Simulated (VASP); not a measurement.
The system is AlN.

```
Al N
1.0
     3.12859    0.00000    0.00000
    -1.56429    2.70944    0.00000
     0.00000    0.00000    5.01696
Al N
2 2
Direct
  0.66667 0.33333 0.49929
  0.33333 0.66667 0.99929
  0.66667 0.33333 0.88071
  0.33333 0.66667 0.38071
```

| Item | Value |
| --- | --- |
| Program | VASP 6.6.1 |
| Task | relaxation of cell and atoms |
| Functional | LDA |
| Potentials or basis | VASP PAW LDA potentials, release 64 (Al, N) |
| Cutoff | 600 eV |
| k mesh | 6 × 6 × 4 |
| Occupations | gaussian, width 0.02 eV |
| Spin | no spin polarisation |

At the start: pressure -7.4 GPa; volume 10.63 Å³/atom.

Q: Where does the relaxation end?

A: Over 8 steps the energy falls by 9.5 meV/atom and the volume is 10.24 Å³/atom (-3.7 %); space group P6_3mc (No. 186, to 0.1 Å) before and after.

Step by step:
```
step  energy change (eV)  largest force (eV/Å)  pressure (GPa)  volume (Å³)
   1              0.0000                0.0022           -7.44        42.53
   2             -0.0050                0.0251            7.79        39.56
   3             -0.0379                0.0118           -0.04        40.96
   4             -0.0379                0.0120            0.11        40.92
   5             -0.0380                0.0153            0.12        40.92
   6             -0.0380                0.0172            0.12        40.92
   7             -0.0380                0.0095           -0.12        40.96
   8             -0.0380                0.0015           -0.02        40.94
```

Final structure:
```cif
data_structure
_symmetry_space_group_name_H-M 'P 1'
_symmetry_Int_Tables_number 1
_cell_length_a 3.0913
_cell_length_b 3.0913
_cell_length_c 4.9474
_cell_angle_alpha 90.000
_cell_angle_beta 90.000
_cell_angle_gamma 120.000
_cell_volume 40.94
loop_
_atom_site_label
_atom_site_type_symbol
_atom_site_fract_x
_atom_site_fract_y
_atom_site_fract_z
_atom_site_occupancy
Al1 Al 0.66667 0.33333 0.49901 1
Al2 Al 0.33333 0.66667 0.99901 1
N1 N 0.66667 0.33333 0.88099 1
N2 N 0.33333 0.66667 0.38099 1
```

The LDA cell relaxation behind this (4 atoms in its input) needed 56 s of wall time on one MPI rank of Intel Xeon 8481C. Launch command: `mpirun -np 1 vasp_std > vasp.out`. The host was shared with other jobs.
